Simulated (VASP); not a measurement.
# Cr (P6/mmm) in VASP: further runs

The runs below take Cr through single point, with RPBE.

All numbers are computed with VASP 6.6.1; they aren't measurements. Logs are shortened: lines on timing, memory, paths and dates and some standing lists are left out, and cuts for length are marked.

**1. The cell of the first run**

It takes space group P6/mmm (No. 191, hexagonal). Conventional cell: a = 4.084 Å, b = 4.084 Å, c = 2.213 Å, α = 90.00°, β = 90.00°, γ = 120.00°. Within 2.9 Å of Cr (site symmetry 6/mmm) lie 14 Cr at 2.21 to 2.60 Å. Cr (site symmetry -6m2) has 11 Cr at 2.21 to 2.60 Å within 2.9 Å.

**2. Single point, RPBE (volume scaled by 0.88)**

INCAR

```
SYSTEM = Cr
PREC = Accurate
ENCUT = 520
EDIFF = 1E-6
ISMEAR = -1
SIGMA = 0.1
LREAL = .False.
LASPH = .True.
NELM = 60
ALGO = Normal
ISIF = 2
LWAVE = .False.
LCHARG = .True.
GGA = RP
LELF = .True.
LVHAR = .True.
NBANDS = 25
```

KPOINTS

```
Automatic mesh
0
Gamma
  10 10 15
  0 0 0
```

POSCAR

```
Cr
1.0
    4.0842901080      0.0000000000      0.0000000000
   -2.0421450540      3.5370989900      0.0000000000
    0.0000000000      0.0000000000      2.2130365160
Cr
3
Direct
    1.0000000000      0.0000000000      0.0000000000
    0.3333333333      0.6666666667      0.5000000000
    0.6666666667      0.3333333333      0.5000000000
```

Potentials or basis: VASP PAW PBE potentials, release 64 (Cr_pv).

Command:

```
cat potpaw_PBE.64/Cr_pv/POTCAR > POTCAR
mpirun -np 1 vasp_std > vasp.out
```

OUTCAR:

```text
SYSTEM = Cr
   PREC = Accurate
   ENCUT = 520
   EDIFF = 1E-6
   ISMEAR = -1
   LREAL = .False.
   LASPH = .True.
   NELM = 60
   ISIF = 2
   GGA = RP

 ion  position               nearest neighbor table
   1  0.000  0.000  0.000-   2 2.60   3 2.60   2 2.60   3 2.60   3 2.60   3 2.60   2 2.60   2 2.60
                             3 2.60   3 2.60   2 2.60   2 2.60
   2  0.333  0.667  0.500-   3 2.36   3 2.36   3 2.36   1 2.60   1 2.60   1 2.60   1 2.60   1 2.60
                             1 2.60
   3  0.667  0.333  0.500-   2 2.36   2 2.36   2 2.36   1 2.60   1 2.60   1 2.60   1 2.60   1 2.60
                             1 2.60

  LATTYP: Found a hexagonal cell.
 ALAT       =     4.0842901080
 C/A-ratio  =     0.5418411664

  Lattice vectors:

 A1 = (   4.0842901080,   0.0000000000,   0.0000000000)
 A2 = (  -2.0421450540,   3.5370989900,   0.0000000000)
 A3 = (   0.0000000000,   0.0000000000,   2.2130365160)

Analysis of symmetry for initial positions (statically):
=====================================================================
 Subroutine PRICEL returns:
 Original cell was already a primitive cell.

 Routine SETGRP: Setting up the symmetry group for a
 hexagonal supercell.

 Subroutine GETGRP returns: Found 24 space group operations
 (whereof 24 operations were pure point group operations)
 out of a pool of 24 trial point group operations.

The static configuration has the point symmetry D_6h.

Analysis of symmetry for dynamics (positions and initial velocities):
=====================================================================
 Subroutine PRICEL returns:
 Original cell was already a primitive cell.

 Routine SETGRP: Setting up the symmetry group for a
 hexagonal supercell.

 Subroutine GETGRP returns: Found 24 space group operations
 (whereof 24 operations were pure point group operations)
 out of a pool of 24 trial point group operations.

The dynamic configuration has the point symmetry D_6h.

 Subroutine INISYM returns: Found 24 space group operations
 (whereof 24 operations are pure point group operations),
 and found     1 'primitive' translations

----------------------------------------------------------------------------------------

                                     Primitive cell

  volume of cell :      31.9707

  direct lattice vectors                    reciprocal lattice vectors
     4.084290108  0.000000000  0.000000000     0.244840590  0.141358781  0.000000000
    -2.042145054  3.537098990  0.000000000     0.000000000  0.282717561  0.000000000
     0.000000000  0.000000000  2.213036516     0.000000000  0.000000000  0.451867826

  length of vectors
     4.084290108  4.084290108  2.213036516     0.282717561  0.282717561  0.451867826

  position of ions in fractional coordinates (direct lattice)
     0.000000000  0.000000000  0.000000000
     0.333333333  0.666666667  0.500000000
     0.666666667  0.333333333  0.500000000

  ion indices of the primitive-cell ions
   primitive index   ion index
                 1           1
                 2           2
                 3           3

----------------------------------------------------------------------------------------

 KPOINTS: Automatic mesh

Automatic generation of k-mesh.
 Grid dimensions read from file:
 generate k-points for:   10   10   15

 Generating k-lattice:

  Cartesian coordinates                     Fractional coordinates (reciprocal lattice)
     0.024484059  0.014135878  0.000000000     0.100000000  0.000000000  0.000000000
     0.000000000  0.028271756  0.000000000     0.000000000  0.100000000  0.000000000
     0.000000000  0.000000000  0.030124522     0.000000000  0.000000000  0.066666667

  Length of vectors
     0.028271756  0.028271756  0.030124522

  Shift w.r.t. Gamma in fractional coordinates (k-lattice)
     0.000000000  0.000000000  0.000000000

 Subroutine IBZKPT returns following result:
 ===========================================

 Found    112 irreducible k-points:

 Following reciprocal coordinates:
            Coordinates               Weight
  0.000000  0.000000  0.000000      1.000000
  0.100000  0.000000  0.000000      6.000000
  0.200000  0.000000  0.000000      6.000000
  0.300000 -0.000000  0.000000      6.000000
  0.400000  0.000000  0.000000      6.000000
  0.500000  0.000000  0.000000      3.000000
[... 16 lines left out ...]
  0.300000  0.100000  0.066667     24.000000
  0.400000  0.100000  0.066667     24.000000
 [... further k-points ...]
   k-points           NKPTS =    112   k-points in BZ     NKDIM =    112   number of bands    NBANDS=     25
   number of dos      NEDOS =    301   number of ions     NIONS =      3
   total plane-waves  NPLWV =  14400
   dimension x,y,z NGX =    30 NGY =   30 NGZ =   16
   dimension x,y,z NGXF=    60 NGYF=   60 NGZF=   32
   ions per type =               3
   NGX,Y,Z   is equivalent  to a cutoff of  12.21, 12.21, 12.02 a.u.
   NGXF,Y,Z  is equivalent  to a cutoff of  24.42, 24.42, 24.04 a.u.
[... 56 lines left out ...]

 E-fermi :  12.2115     XC(G=0): -14.0012

 val. band max:       12.2084876240   @ k =   0.3000   0.2000   0.3333
 cond. band min:      12.2128013735   @ k =   0.3000   0.2000   0.2667
 fundamental gap:      0.0043137495
 Fermi energy:        12.2114834969

 k-point     1 :       0.0000    0.0000    0.0000
  band No.  band energies     occupation
      1     -31.0858      2.00000
      2     -31.0858      2.00000
      3     -31.0157      2.00000
      4     -31.0157      2.00000
      5     -30.3047      2.00000
      6     -30.3047      2.00000
[... 17 lines left out ...]
     24      15.2474      0.00000
     25      15.2474      0.00000

 k-point     2 :       0.1000    0.0000    0.0000
  band No.  band energies     occupation
      1     -31.1586      2.00000
      2     -31.1420      2.00000
      3     -30.9368      2.00000
      4     -30.9271      2.00000
      5     -30.3384      2.00000
      6     -30.3103      2.00000
[... 17 lines left out ...]
     24      15.1612      0.00000
     25      15.2325      0.00000

 k-point     3 :       0.2000    0.0000    0.0000
  band No.  band energies     occupation
      1     -31.2445      2.00000
      2     -31.1749      2.00000
      3     -30.8331      2.00000
      4     -30.8053      2.00000
      5     -30.4304      2.00000
      6     -30.3265      2.00000
[... 17 lines left out ...]
     24      14.9240      0.00000
     25      15.1870      0.00000

 k-point     4 :       0.3000   -0.0000    0.0000
  band No.  band energies     occupation
      1     -31.3121      2.00000
      2     -31.1509      2.00000
      3     -30.7384      2.00000
      4     -30.7230      2.00000
      5     -30.5406      2.00000
      6     -30.3517      2.00000
[... 17 lines left out ...]
     24      14.6097      0.00000
     25      15.1093      0.00000

 k-point     5 :       0.4000    0.0000    0.0000
  band No.  band energies     occupation
      1     -31.3550      2.00000
      2     -31.0697      2.00000
      3     -30.7964      2.00000
      4     -30.6661      2.00000
      5     -30.5512      2.00000
      6     -30.3795      2.00000
[... 17 lines left out ...]
     24      14.7392      0.00000
     25      14.9838      0.00000

 k-point     6 :       0.5000    0.0000    0.0000
  band No.  band energies     occupation
      1     -31.3697      2.00000
      2     -30.9462      2.00000
      3     -30.9390      2.00000
      4     -30.6368      2.00000
      5     -30.5332      2.00000
      6     -30.3935      2.00000
[... 17 lines left out ...]
     24      14.8014      0.00000
     25      14.8063      0.00000
[... 393 lines left out ...]
 k-point    21 :       0.1000    0.1000    0.0667
  band No.  band energies     occupation
      1     -31.1940      2.00000
      2     -31.1758      2.00000
      3     -30.8434      2.00000
      4     -30.8363      2.00000
      5     -30.4010      2.00000
      6     -30.3170      2.00000
[... 17 lines left out ...]
     24      14.8563      0.00000
     25      15.0759      0.00000

 k-point    22 :       0.2000    0.1000    0.0667
  band No.  band energies     occupation
      1     -31.2530      2.00000
      2     -31.1816      2.00000
      3     -30.7628      2.00000
      4     -30.7327      2.00000
      5     -30.5065      2.00000
      6     -30.3346      2.00000
[... 17 lines left out ...]
     24      14.5507      0.00000
     25      15.0104      0.00000

 k-point    23 :       0.3000    0.1000    0.0667
  band No.  band energies     occupation
      1     -31.3016      2.00000
      2     -31.1288      2.00000
      3     -30.7591      2.00000
      4     -30.6634      2.00000
      5     -30.5634      2.00000
      6     -30.3571      2.00000
[... 17 lines left out ...]
     24      14.6123      0.00000
     25      14.9099      0.00000

 k-point    24 :       0.4000    0.1000    0.0667
  band No.  band energies     occupation
      1     -31.3277      2.00000
      2     -31.0252      2.00000
      3     -30.8873      2.00000
      4     -30.6212      2.00000
      5     -30.5378      2.00000
      6     -30.3754      2.00000
[... 17 lines left out ...]
     24      14.7632      0.00000
     25      14.8798      0.00000

 [... further k-points ...]
[... 5 lines left out ...]
  --------------------------------------------------------------------------------------
  -------------------------------------------------------------------------------------
  Total        7.1491082      7.1491082      7.7915010      0.0000000      0.0000000      0.0000000
  in kB      358.2696940    358.2696940    390.4625069      0.0000000      0.0000000      0.0000000
  external PRESSURE =     369.0006317 kB  Pullay stress =       0.0000000 kB

 VOLUME and BASIS-vectors are now :
 -----------------------------------------------------------------------------
  energy-cutoff  :      520.00
  volume of cell :       31.97
      direct lattice vectors                 reciprocal lattice vectors
     4.084290108  0.000000000  0.000000000     0.244840590  0.141358781  0.000000000
    -2.042145054  3.537098990  0.000000000     0.000000000  0.282717561  0.000000000
     0.000000000  0.000000000  2.213036516     0.000000000  0.000000000  0.451867826

 POSITION                                       TOTAL-FORCE (eV/Angst)
 -----------------------------------------------------------------------------------
      0.00000      0.00000      0.00000        -0.000000      0.000000      0.000000
     -0.00000      2.35807      1.10652         0.000000     -0.000000     -0.000000
      2.04215      1.17903      1.10652        -0.000000      0.000000      0.000000
 -----------------------------------------------------------------------------------
    total drift:                               -0.000000      0.000000      0.000000

  FREE ENERGIE OF THE ION-ELECTRON SYSTEM (eV)
  ---------------------------------------------------
  free  energy   TOTEN  =       -25.5765921119 eV

  energy  without entropy=      -25.4335686528  energy(sigma->0) =      -25.50508038
```

Wall time 34 s (1 thread of Intel Xeon 6975P-C (Granite Rapids), shared host); peak memory 0.18 GiB.

What came out:

```
Free energy            : -25.5766 eV
Pressure               : 36.9 GPa
Band gap on the k mesh : zero (band 18 reaches 12.84 eV, above the bottom of band 19 at 11.81 eV)
```

Stress tensor (GPa, compression positive):
```
35.83  0.00  0.00
 0.00 35.83  0.00
 0.00  0.00 39.05
```

Levels at points of the mesh, in eV from the Fermi level:
```csv
k point,band 14,band 15,band 16,band 17,band 18,band 19,band 20,band 21,band 22,band 23
"(0.00, 0.00, 0.00)",-2.37,-2.31,-2.31,-2.06,-0.40,-0.40,1.48,1.48,1.53,1.53
"(0.50, 0.00, 0.00)",-2.75,-2.31,-2.02,-1.90,0.63,0.81,1.57,1.63,1.70,2.01
```

Caveat: the cell differs from its parent crystal (volume scaled by 0.88); the PAW data sets were made with another functional, which shifts forces and pressure a little; the run has no spin polarisation. Spin polarisation is off, so any magnetic state and its effect on volume and gap are missing.

**3. Single point, RPBE (volume scaled by 0.92)**

INCAR

```
ALGO     = Normal         # electronic algorithm
EDIFF    = 1E-7           # SCF threshold, eV
ENCUT    = 520            # plane-wave cutoff, eV
GGA      = RP             # functional
ISIF     = 2              # what is computed and relaxed
ISMEAR   = -1             # smearing method
LASPH    = T              # aspherical terms in the spheres
LCHARG   = F              # write CHGCAR
LREAL    = F              # projectors in reciprocal space
LWAVE    = F              # write WAVECAR
NBANDS   = 25             # bands
NELM     = 100            # most SCF steps
PREC     = Accurate       # precision mode
SIGMA    = 0.1            # smearing width, eV
```

KPOINTS

```
k-points
0
Gamma
  10 10 15
```

POSCAR

```
Cr
1.0
    4.1452586505      0.0000000000      0.0000000000
   -2.0726293252      3.5898992966      0.0000000000
    0.0000000000      0.0000000000      2.2460717821
Cr
3
Direct
    1.0000000000      0.0000000000      0.0000000000
    0.3333333333      0.6666666667      0.5000000000
    0.6666666667      0.3333333333      0.5000000000
```

Potentials or basis: VASP PAW PBE potentials, release 64 (Cr_pv).

Command:

```
cat potpaw_PBE.64/Cr_pv/POTCAR > POTCAR
mpirun -np 1 vasp_std > vasp.out
```

Wall time 38 s (1 thread of Intel Xeon 6975P-C (Granite Rapids), shared host); peak memory 0.19 GiB.

It converged, with:

* Free energy: -25.8412 eV
* Pressure: 21.8 GPa
* Band gap on the k mesh: zero (band 18 reaches 12.07 eV, above the bottom of band 19 at 11.18 eV)

Stress tensor (GPa, compression positive):
```
21.05  0.00  0.00
 0.00 21.05  0.00
 0.00  0.00 23.26
```

Levels at points of the mesh, in eV from the Fermi level:
```csv
k point,band 14,band 15,band 16,band 17,band 18,band 19,band 20,band 21,band 22,band 23
"(0.00, 0.00, 0.00)",-2.27,-2.21,-2.21,-1.95,-0.36,-0.36,1.40,1.40,1.46,1.46
"(0.50, 0.00, 0.00)",-2.60,-2.16,-1.91,-1.77,0.52,0.78,1.47,1.55,1.61,1.90
```

Caveat: the cell differs from its parent crystal (volume scaled by 0.92); the PAW data sets were made with another functional, which shifts forces and pressure a little; the run has no spin polarisation.

**4. Single point, RPBE (volume scaled by 0.96)**

INCAR

```
SYSTEM = Cr
ALGO     = Normal         ! electronic algorithm
EDIFF    = 1E-6           ! SCF threshold, eV
ENCUT    = 520            ! plane-wave cutoff, eV
GGA      = RP             ! functional
ISIF     = 2              ! what is computed and relaxed
ISMEAR   = -1             ! smearing method
LASPH    = .True.         ! aspherical terms in the spheres
LCHARG   = .False.        ! write CHGCAR
LREAL    = .False.        ! projectors in reciprocal space
LWAVE    = .False.        ! write WAVECAR
NBANDS   = 25             ! bands
NELM     = 100            ! most SCF steps
PREC     = Accurate       ! precision mode
SIGMA    = 0.1            ! smearing width, eV
```

KPOINTS

```
k-points
0
Gamma
  10 10 15
  0 0 0
```

POSCAR

```
Cr
1.0
    4.2044846330      0.0000000000      0.0000000000
   -2.1022423165      3.6411905020      0.0000000000
    0.0000000000      0.0000000000      2.2781628576
Cr
3
Direct
    1.0000000000      0.0000000000      0.0000000000
    0.3333333333      0.6666666667      0.5000000000
    0.6666666667      0.3333333333      0.5000000000
```

Command:

```
cat potpaw_PBE.64/Cr_pv/POTCAR > POTCAR
mpirun -np 1 vasp_std > vasp.out
```

Wall time 46 s (1 thread of Intel Xeon 6975P-C (Granite Rapids), shared host); peak memory 0.2 GiB.

It converged, with:

```
Free energy            : -25.9825 eV
Pressure               : 9.6 GPa
Band gap on the k mesh : zero (band 18 reaches 11.37 eV, above the bottom of band 19 at 10.60 eV)
```

Stress tensor (GPa, compression positive):
```
 9.16  0.00  0.00
 0.00  9.16  0.00
 0.00  0.00 10.50
```

Levels at points of the mesh, in eV from the Fermi level:
```
           k point  band 16  band 17  band 18  band 19  band 20  band 21
(0.00, 0.00, 0.00)    -2.11    -1.84    -0.33    -0.33     1.34     1.34
(0.50, 0.00, 0.00)    -1.81    -1.65     0.44     0.76     1.38     1.48
```

Caveat: the cell differs from its parent crystal (volume scaled by 0.96); the PAW data sets were made with another functional, which shifts forces and pressure a little; the run has no spin polarisation. Spin polarisation is off, so any magnetic state and its effect on volume and gap are missing.

**5. Single point, RPBE**

This run uses another cell than the first one, of 12.11 Å³/atom, 1.136 times its volume.

INCAR

```
  PREC = Accurate
  ENCUT = 520
  EDIFF = 1E-6
  ISMEAR = -1
  SIGMA = 0.1
  LREAL = False
  LASPH = True
  NELM = 100
  ALGO = Normal
  ISIF = 2
  LWAVE = False
  LCHARG = True
  GGA = RP
  LELF = True
  LVHAR = True
  NBANDS = 25
```

KPOINTS

```
Automatic mesh
0
Gamma
  10 10 15
```

POSCAR

```
Cr
1.0
    4.2620874708      0.0000000000      0.0000000000
   -2.1310437354      3.6910760229      0.0000000000
    0.0000000000      0.0000000000      2.3093744464
Cr
3
Direct
    1.0000000000      0.0000000000      0.0000000000
    0.3333333333      0.6666666667      0.5000000000
    0.6666666667      0.3333333333      0.5000000000
```

Command:

```
cat potpaw_PBE.64/Cr_pv/POTCAR > POTCAR
mpirun -np 1 vasp_std > vasp.out
```

Run time: 44 s. Hardware: 1 thread of Intel Xeon 6975P-C (Granite Rapids), shared host; peak memory 0.2 GiB.

Results (log left out):

```yaml
Free_energy: -26.0243 eV
Pressure: -0.3 GPa
Band_gap_on_the_k_mesh: zero (band 18 reaches 10.74 eV, above the bottom of band 19 at 10.07 eV)
```

Stress tensor (GPa, compression positive):
```
-0.46  0.00  0.00
 0.00 -0.46  0.00
 0.00  0.00  0.14
```

Levels at points of the mesh, in eV from the Fermi level:
```csv
k point,band 14,band 15,band 16,band 17,band 18,band 19,band 20,band 21,band 22,band 23
"(0.00, 0.00, 0.00)",-2.09,-2.02,-2.02,-1.75,-0.30,-0.30,1.28,1.28,1.32,1.32
"(0.50, 0.00, 0.00)",-2.34,-1.91,-1.72,-1.55,0.37,0.73,1.31,1.40,1.46,1.70
```

Caveat: the PAW data sets were made with another functional, which shifts forces and pressure a little; the run has no spin polarisation. Spin polarisation is off, so any magnetic state and its effect on volume and gap are missing.

**6. Overview**

```tsv
cell	gap on the mesh (eV)	pressure (GPa)
a = 4.084, b = 4.084, c = 2.213 Å, angles 90.0, 90.0, 120.0°, 3 atoms	none	36.9
a = 4.145, b = 4.145, c = 2.246 Å, angles 90.0, 90.0, 120.0°, 3 atoms	none	21.8
a = 4.204, b = 4.204, c = 2.278 Å, angles 90.0, 90.0, 120.0°, 3 atoms	none	9.6
a = 4.262, b = 4.262, c = 2.309 Å, angles 90.0, 90.0, 120.0°, 3 atoms	none	-0.3
```

Alike in all rows: task single point; level RPBE; potentials or basis VASP PAW PBE potentials, release 64 (Cr_pv); no spin polarisation; k mesh 10 × 10 × 15; cutoff (eV) 520; smearing fermi-dirac 0.1 eV.

Caveats: the PAW data sets were made with another functional, which shifts forces and pressure a little; the run has no spin polarisation.

Total energies depend on the potentials used, so only differences within one code and one set of settings carry meaning.
